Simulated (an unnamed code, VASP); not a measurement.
One calculation of TaN, two programs

```
Ta N
1.0
     2.90656    0.00000    0.00000
    -1.45328    2.51715    0.00000
     0.00000    0.00000    2.85150
Ta N
1 1
Direct
  0.00000 0.00000 0.50000
  0.66667 0.33333 0.00000
```

Alike in both runs: functional LDA; k mesh 24 × 24 × 20; occupations gaussian, width 0.1 eV; no spin polarisation.

The unnamed code relaxed the structure, and its values are those at the end. VASP's run is a single point on that final structure, the one shown.

|  | VASP | unnamed code |
| --- | --- | --- |
| version | VASP 6.6.1 | unnamed code |
| potentials or method | VASP PAW LDA potentials, release 64 (Ta_pv, N), cutoff 520 eV | scalar-relativistic, plane waves, PAW |
| valence electrons in the cell | 16 | 18 |

The unnamed code gave:

* gap on the k mesh at the Fermi level (eV): none
* pressure (GPa): 0.0

**Question.** Estimate VASP's values.

**Answer.** gap on the k mesh at the Fermi level (eV): none; pressure (GPa): 2.0.

LDA's correlation is that of Perdew and Zunger in VASP and of Perdew and Wang (1992) in the unnamed code. A gap of «none» marks a metal or a gap that the smearing closes. VASP's potentials hold 16 valence electrons a cell and the unnamed code's 18, so a difference there can come from the potentials and not from the codes.

Neither program's run includes spin-orbit coupling.

Time and hardware:

|  | unnamed code | VASP |
| --- | --- | --- |
| wall time | 21 s | not given |
| run on | 4 threads | 1 core |
| processor | Intel Xeon Platinum 8259CL (Skylake/Cascade Lake) | Intel Xeon Platinum 8259CL (Skylake/Cascade Lake) |
| launch command | `dft run input.yaml --threads 4 --pin off --max-ram 10240MiB --backend cpu --events-out ev --progress --plain --runs-dir out` | `mpirun -np 1 vasp_std > vasp.out` |

Each run was timed once on a shared host, so it is rough. The unnamed code's time covers its whole relaxation, of 4 steps. The unnamed code was a development build.
